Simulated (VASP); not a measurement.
# SiOs12 in VASP: further runs

SiOs12 is run at these levels: LDA; tasks: single point.

Program: VASP 6.6.1. These are calculated values, not measurements. Logs are shortened: lines on timing, memory, paths and dates and some standing lists are left out, and cuts for length are marked.

## (1) The cell of the first run

The cell holds a slab with vacuum, 13 atoms: a = 5.480 Å, b = 5.480 Å, c = 17.326 Å, α = 90.00°, β = 90.00°, γ = 60.00°.

## (2) Single point, LDA

INCAR

```
SYSTEM = SiOs12
ALGO     = Normal         ! electronic algorithm
EDIFF    = 1E-6           ! SCF threshold, eV
ENCUT    = 520            ! plane-wave cutoff, eV
GGA_COMPAT= .FALSE.      
ISIF     = 2              ! what is computed and relaxed
ISMEAR   = -1             ! smearing method
LASPH    = .TRUE.         ! aspherical terms in the spheres
LCHARG   = .TRUE.         ! write CHGCAR
LELF     = .TRUE.         ! ELF
LREAL    = .FALSE.        ! projectors in reciprocal space
LVHAR    = .TRUE.       
LWAVE    = .FALSE.        ! write WAVECAR
NBANDS   = 62             ! bands
NELM     = 120            ! most SCF steps
NELMDL   = -8           
PREC     = Accurate       ! precision mode
SIGMA    = 0.15           ! smearing width, eV
```

KPOINTS

```
k-points
0
G
  4 4 1
  0 0 0
```

POSCAR

```
SiOs12
1.0
    5.4800000000      0.0000000000      0.0000000000
    2.7400000000      4.7458190000      0.0000000000
    0.0000000000      0.0000000000     17.3264600000
Os Si
12 1
Direct
    0.0000000000      0.0000000000      0.0577151940
    0.5000000000      0.0000000000      0.0577151940
   -0.0000000527      0.5000001054      0.0577151940
    0.4999999473      0.5000001054      0.0577151940
   -0.1675842073      0.3337731591      0.1763966788
    0.3346524953      0.3324570533      0.1765596088
   -0.1731344055      0.8365567671      0.1744488488
    0.3346455974      0.8327854476      0.1765623214
    0.0036406217     -0.0150578857      0.2966372242
    0.4930410484      0.0033467353      0.2968807246
    0.0036704610      0.5114430196      0.2966402254
    0.4973002304      0.5011699772      0.2959860814
    1.0324492384      0.2337194065      0.4021330381
```

Potentials or basis: VASP PAW LDA potentials, release 64 (Os, Si).

The run is started by

```sh
cat potpaw_LDA.64/Os/POTCAR potpaw_LDA.64/Si/POTCAR > POTCAR
mpirun -np 1 vasp_std > vasp.out
```

OUTCAR:

```text
SYSTEM = SiOs12
   EDIFF = 1E-6
   ENCUT = 520
   ISIF = 2
   ISMEAR = -1
   LASPH = .TRUE.
   LREAL = .FALSE.
   NELM = 120
   NELMDL = -8
   PREC = Accurate

 ion  position               nearest neighbor table
   1  0.000  0.000  0.058-   7 2.58   5 2.60   8 2.60   4 2.74   3 2.74   2 2.74   2 2.74   3 2.74
                             4 2.74
   2  0.500  0.000  0.058-   7 2.55   6 2.59   8 2.59   3 2.74   4 2.74   1 2.74   1 2.74   4 2.74
                             3 2.74
   3  1.000  0.500  0.058-   7 2.58   5 2.60   6 2.60   2 2.74   1 2.74   4 2.74   4 2.74   1 2.74
                             2 2.74
   4  0.500  0.500  0.058-   5 2.59   8 2.60   6 2.60   1 2.74   2 2.74   3 2.74   3 2.74   2 2.74
                             1 2.74
   5  0.832  0.334  0.176-   4 2.59   1 2.60   3 2.60  12 2.61   9 2.66  11 2.66   8 2.73   6 2.73
                             7 2.74   7 2.74   6 2.75   8 2.75
   6  0.335  0.332  0.177-   2 2.59   4 2.60  12 2.60   3 2.60  10 2.61  11 2.61   7 2.71   5 2.73
                             8 2.74   8 2.74   5 2.75   7 2.77
   7  0.827  0.837  0.174-   2 2.55   3 2.58   1 2.58  11 2.62   9 2.62  10 2.65   6 2.71   8 2.71
                             5 2.74   5 2.74   8 2.77   6 2.77
   8  0.335  0.833  0.177-   2 2.59   4 2.60  12 2.60   1 2.60  10 2.60   9 2.61   7 2.71   5 2.73
                             6 2.74   6 2.74   5 2.75   7 2.77
   9  0.004  0.985  0.297-  13 2.33  11 2.59   8 2.61   7 2.62   5 2.66  12 2.68  10 2.73  10 2.75
                            12 2.80  11 2.89
  10  0.493  0.003  0.297-   8 2.60   6 2.61   7 2.65   9 2.73  11 2.73  12 2.74  12 2.74  11 2.75
                             9 2.75  13 2.85
  11  0.004  0.511  0.297-  13 2.33   9 2.59   6 2.61   7 2.62   5 2.66  12 2.68  10 2.73  10 2.75
                            12 2.80   9 2.89
  12  0.497  0.501  0.296-   6 2.60   8 2.60   5 2.61  11 2.68   9 2.68  10 2.74  10 2.74   9 2.80
                            11 2.80  13 3.14
  13  0.032  0.234  0.402-   9 2.33  11 2.33  10 2.85  12 3.14

  LATTYP: Found a hexagonal cell.
 ALAT       =     5.4799998158
 C/A-ratio  =     3.1617628800

  Lattice vectors:

 A1 = (  -2.7400000000,  -4.7458190000,   0.0000000000)
 A2 = (   5.4800000000,   0.0000000000,   0.0000000000)
 A3 = (   0.0000000000,   0.0000000000,  17.3264600000)

Analysis of symmetry for initial positions (statically):
=====================================================================
 Subroutine PRICEL returns:
 Original cell was already a primitive cell.

 Routine SETGRP: Setting up the symmetry group for a
 hexagonal supercell.

 Subroutine GETGRP returns: Found  1 space group operations
 (whereof  1 operations were pure point group operations)
 out of a pool of 24 trial point group operations.

The static configuration has the point symmetry C_1 .

Analysis of symmetry for dynamics (positions and initial velocities):
=====================================================================
 Subroutine PRICEL returns:
 Original cell was already a primitive cell.

 Routine SETGRP: Setting up the symmetry group for a
 hexagonal supercell.

 Subroutine GETGRP returns: Found  1 space group operations
 (whereof  1 operations were pure point group operations)
 out of a pool of 24 trial point group operations.

The dynamic configuration has the point symmetry C_1 .

 Subroutine INISYM returns: Found  1 space group operations
 (whereof  1 operations are pure point group operations),
 and found     1 'primitive' translations

----------------------------------------------------------------------------------------

                                     Primitive cell

  volume of cell :     450.6108

  direct lattice vectors                    reciprocal lattice vectors
     5.480000000  0.000000000  0.000000000     0.182481752 -0.105355893  0.000000000
     2.740000000  4.745819000  0.000000000     0.000000000  0.210711787  0.000000000
     0.000000000  0.000000000 17.326460000     0.000000000  0.000000000  0.057715194

  length of vectors
     5.480000000  5.479999816 17.326460000     0.210711779  0.210711787  0.057715194

  position of ions in fractional coordinates (direct lattice)
     0.000000000  0.000000000  0.057715194
[... 40 lines left out ...]
     0.045620438 -0.026338973  0.000000000     0.250000000  0.000000000  0.000000000
     0.000000000  0.052677947  0.000000000     0.000000000  0.250000000  0.000000000
     0.000000000  0.000000000  0.057715194     0.000000000  0.000000000  1.000000000

  Length of vectors
     0.052677945  0.052677947  0.057715194

  Shift w.r.t. Gamma in fractional coordinates (k-lattice)
     0.000000000  0.000000000  0.000000000

 Subroutine IBZKPT returns following result:
 ===========================================

 Found     10 irreducible k-points:

 Following reciprocal coordinates:
            Coordinates               Weight
  0.000000  0.000000  0.000000      1.000000
  0.250000 -0.000000  0.000000      2.000000
  0.250000  0.250000  0.000000      2.000000
  0.000000  0.250000  0.000000      2.000000
  0.500000 -0.000000  0.000000      1.000000
  0.500000  0.500000  0.000000      1.000000
  0.000000  0.500000  0.000000      1.000000
  0.500000  0.250000  0.000000      2.000000
  0.250000  0.500000  0.000000      2.000000
 -0.250000  0.250000  0.000000      2.000000
   k-points           NKPTS =     10   k-points in BZ     NKDIM =     10   number of bands    NBANDS=     62
   number of dos      NEDOS =    301   number of ions     NIONS =     13
   total plane-waves  NPLWV = 246960
   dimension x,y,z NGX =    42 NGY =   42 NGZ =  140
   dimension x,y,z NGXF=    84 NGYF=   84 NGZF=  280
   ions per type =              12   1
   NGX,Y,Z   is equivalent  to a cutoff of  12.74, 12.74, 13.43 a.u.
   NGXF,Y,Z  is equivalent  to a cutoff of  25.48, 25.48, 26.87 a.u.
 SYSTEM =  SiOs12
   PREC   = accura    normal or accurate (medium, high low for compatibility)
   ISTART =      0    job   : 0-new  1-cont  2-samecut
   ICHARG =      2    charge: 1-file 2-atom 10-const
   ISPIN  =      1    spin polarized calculation?
   LNONCOLLINEAR =      F non collinear calculations
   LSORBIT =      F    spin-orbit coupling
   LASPH  =      T    aspherical Exc in radial PAW
   ENCUT  =  520.0 eV  38.22 Ry    6.18 a.u.  10.19 10.19 32.22*2*pi/ulx,y,z
   NELM   =    120;   NELMIN=  2; NELMDL= -8     # of ELM steps
   EDIFF  = 0.1E-05   stopping-criterion for ELM
   LREAL  =      F    real-space projection
   EDIFFG = 0.1E-04   stopping-criterion for IOM
   NSW    =      0    number of steps for IOM
   IBRION =     -1    ionic relax: 0-MD 1-quasi-New 2-CG
   NFREE  =      0    steps in history (QN), initial steepest desc. (CG)
   ISIF   =      2    stress and relaxation
   ISYM   =      2    0-nonsym 1-usesym 2-fastsym
   POTIM  = 0.5000    time-step for ionic-motion
   TEBEG  =    0.0;   TEEND  =   0.0 temperature during run
   PSTRESS=    0.0 pullay stress
   NELECT =     100.0000    total number of electrons
   NUPDOWN=      -1.0000    fix difference up-down
   EMIN   =  10.00;   EMAX   =-10.00  energy-range for DOS
   EFERMI =   0.00;   METHOD = LEGACY
   ISMEAR =    -1;   SIGMA  =   0.15  broadening in eV -4-tet -1-fermi 0-gaus
   EFERMI_NEDOS =   21; number of points for ismear=-14 and -15
   IALGO  =     38    algorithm
   IMIX   =      4    mixing-type and parameters
     AMIX     =   0.40;   BMIX     =  1.00
     AMIX_MAG =   1.60;   BMIX_MAG =  1.00
  volume/ion in A,a.u.               =      34.66       233.91
  Fermi-wavevector in a.u.,A,eV,Ry     =   0.991154  1.873009 13.366166  0.982386
  Thomas-Fermi vector in A             =   2.122875
   LORBIT       =      0    0 simple, 1 ext, 2 COOP (PROOUT), +10 PAW based schemes
   GGA     = CA    functional components
   LHFCALC =     F    Hartree Fock is set to
   AEXX    =    0.0000 exact exchange contribution
   IVDW    =     0    specifies the selected vdW correction
   LEPSILON=     F    determine dielectric tensor
   LRPA    =     F    only Hartree local field effects (RPA)
 non-spin polarized calculation
  energy-cutoff  :      520.00
  volume of cell :      450.61
 maximum number of plane-waves:     12136
 NGX is ok and might be reduce to    42

 number of electron     100.0000007 magnetization

 Free energy of the ion-electron system (eV)
  ---------------------------------------------------
  ext. energy  EPLUGINS =         0.00000000
  ---------------------------------------------------
  free energy    TOTEN  =      -147.93260105 eV

  energy without entropy =     -147.22961958  energy(sigma->0) =     -147.58111032

 E-fermi :   0.6314     XC(G=0):  -6.8960

 val. band max:        0.6293653466   @ k =   0.2500   0.5000   0.0000
 cond. band min:       0.6531049456   @ k =   0.0000   0.0000   0.0000
 fundamental gap:      0.0237395990
 Fermi energy:         0.6313948219

 k-point     1 :       0.0000    0.0000    0.0000
  band No.  band energies     occupation
      1      -9.6558      2.00000
      2      -8.0764      2.00000
      3      -7.0089      2.00000
      4      -6.8939      2.00000
      5      -6.8587      2.00000
      6      -6.8468      2.00000
[... 639 lines left out ...]
     61       1.9986      0.00022
     62       2.3919      0.00002

------------------------ aborting loop because EDIFF is reached ----------------------------------------

  FORCE on cell =-STRESS in cart. coord.  units (eV):
  Direction    XX          YY          ZZ          XY          YZ          ZX
  --------------------------------------------------------------------------------------
  -------------------------------------------------------------------------------------
  Total      -20.7946519    -18.7420030      0.4179796      1.7884430      0.0162033      0.0200154
  in kB      -73.9368030    -66.6384698      1.4861549      6.3589311      0.0576118      0.0711660
  external PRESSURE =     -46.3630393 kB  Pullay stress =       0.0000000 kB

 VOLUME and BASIS-vectors are now :
 -----------------------------------------------------------------------------
  energy-cutoff  :      520.00
  volume of cell :      450.61
      direct lattice vectors                 reciprocal lattice vectors
     5.480000000  0.000000000  0.000000000     0.182481752 -0.105355893  0.000000000
     2.740000000  4.745819000  0.000000000     0.000000000  0.210711787  0.000000000
     0.000000000  0.000000000 17.326460000     0.000000000  0.000000000  0.057715194

 POSITION                                       TOTAL-FORCE (eV/Angst)
 -----------------------------------------------------------------------------------
      0.00000      0.00000      1.00000         0.004103     -0.022962      0.144793
      2.74000      0.00000      1.00000        -0.045387      0.024732     -0.239114
      6.85000      2.37291      1.00000         0.020970      0.006405      0.144739
      4.11000      2.37291      1.00000         0.019567     -0.012477     -0.146548
      5.47618      1.58403      3.05633        -0.001769      0.001639     -0.019433
      2.74483      1.57778      3.05915         0.003007     -0.004594     -0.011831
      6.82339      3.97015      3.02258        -0.008491      0.003068     -0.043225
      4.11569      3.95225      3.05920         0.006864     -0.001036     -0.011902
      2.71869      4.67436      5.13967        -0.010655     -0.033072      0.016961
      2.71103      0.01588      5.14389        -0.003665      0.007209      0.051428
      1.42147      2.42722      5.13972         0.018317      0.018946      0.018626
      4.09841      2.37846      5.12839        -0.011330      0.013894      0.042404
      0.81821      1.10919      6.96754         0.008469     -0.001752      0.053103
 -----------------------------------------------------------------------------------
    total drift:                               -0.000039      0.000030     -0.000071

  FREE ENERGIE OF THE ION-ELECTRON SYSTEM (eV)
  ---------------------------------------------------
  free  energy   TOTEN  =      -147.9326010545 eV

  energy  without entropy=     -147.2296195815  energy(sigma->0) =     -147.58111032
```

Wall time 32 min (1 thread of Intel Xeon 8259CL, shared host); peak memory 0.53 GiB.

What came out:

```
Free energy            : -147.9326 eV
Largest force          : 0.245 eV/Å
Band gap on the k mesh : zero (bands 50 and 51 overlap by 1.19 eV)
```

Forces in eV/Å, atoms in the order of the input:
```
Os   0.004 -0.023  0.145
Os  -0.045  0.025 -0.239
Os   0.021  0.006  0.145
Os   0.020 -0.012 -0.147
Os  -0.002  0.002 -0.019
Os   0.003 -0.005 -0.012
Os  -0.008  0.003 -0.043
Os   0.007 -0.001 -0.012
Os  -0.011 -0.033  0.017
Os  -0.004  0.007  0.051
Os   0.018  0.019  0.019
Os  -0.011  0.014  0.042
Si   0.008 -0.002  0.053
```

Caveat: there is no dipole correction, which matters where the two faces differ; spin-orbit coupling is left out, which moves the levels of the heavy elements.

## (3) Single point, LDA

INCAR

```
  ALGO = Normal
  EDIFF = 1E-6
  ENCUT = 520
  GGA = CA
  GGA_COMPAT = F
  ISIF = 2
  ISMEAR = -1
  LASPH = T
  LCHARG = F
  LREAL = F
  LWAVE = F
  NBANDS = 62
  NELM = 120
  NELMDL = -8
  PREC = Accurate
  SIGMA = 0.15
```

KPOINTS

```
k-points
0
Gamma
  4 4 1
```

POSCAR

```
SiOs12
1.0
    5.4800000000      0.0000000000      0.0000000000
    2.7400000000      4.7458190000      0.0000000000
    0.0000000000      0.0000000000     17.3264600000
Os Si
12 1
Direct
    0.0000000000      0.0000000000      0.0577151940
    0.5000000000      0.0000000000      0.0577151940
   -0.0000000527      0.5000001054      0.0577151940
    0.4999999473      0.5000001054      0.0577151940
   -0.1684441579      0.3342240823      0.1764049898
    0.3328438419      0.3332904184      0.1766398329
   -0.1731334840      0.8365702527      0.1742297042
    0.3328416710      0.8338560742      0.1766426610
   -0.0037421336     -0.0096518641      0.2968303393
    0.4942164711      0.0029440651      0.2979287748
   -0.0036577085      0.5134081178      0.2968239329
    0.4967656046      0.5015016375      0.2953561201
    1.1001735056      0.1999416750      0.4008027606
```

Potentials or basis: VASP PAW LDA potentials, release 64 (Os, Si).

The run is started by

```sh
cat potpaw_LDA.64/Os/POTCAR potpaw_LDA.64/Si/POTCAR > POTCAR
mpirun -np 1 vasp_std > vasp.out
```

Wall time 32 min (1 thread of Intel Xeon 8259CL, shared host); peak memory 0.53 GiB.

The run converged. Its results:

* Free energy: -147.9839 eV
* Largest force: 0.255 eV/Å
* Band gap on the k mesh: zero (bands 50 and 51 overlap by 1.20 eV)

Forces in eV/Å, atoms in the order of the input:
```
Os  -0.049 -0.015  0.119
Os  -0.059  0.034 -0.147
Os  -0.012  0.050  0.119
Os  -0.034  0.020 -0.176
Os  -0.007  0.004 -0.016
Os  -0.001  0.002 -0.011
Os  -0.006  0.003 -0.054
Os  -0.002 -0.001 -0.009
Os  -0.035 -0.005  0.022
Os   0.010 -0.009  0.051
Os  -0.017  0.033  0.022
Os  -0.004  0.009  0.039
Si   0.218 -0.126  0.039
```

Levels at points of the mesh, in eV from the Fermi level:
| k point | band 47 | band 48 | band 49 | band 50 | band 51 | band 52 | band 53 | band 54 | band 55 | band 56 |
| --- | --- | --- | --- | --- | --- | --- | --- | --- | --- | --- |
| (0.00, 0.00, 0.00) | -0.11 | 0.41 | 0.98 | 1.04 | 1.09 | 1.50 | 1.67 | 1.76 | 1.81 | 1.83 |
| (0.50, 0.00, 0.00) | -0.95 | -0.43 | -0.28 | -0.24 | -0.11 | -0.04 | 0.01 | 0.17 | 0.48 | 0.52 |
| (0.50, 0.50, 0.00) | -0.56 | -0.45 | -0.40 | -0.22 | -0.17 | -0.09 | 0.00 | 0.19 | 0.51 | 0.56 |
| (0.00, 0.50, 0.00) | -0.56 | -0.45 | -0.40 | -0.22 | -0.17 | -0.09 | 0.00 | 0.19 | 0.51 | 0.56 |

Caveat: there is no dipole correction, which matters where the two faces differ; spin-orbit coupling is left out, which moves the levels of the heavy elements.

The gap in the log of VASP goes by the Fermi energy; the results here count the filled bands.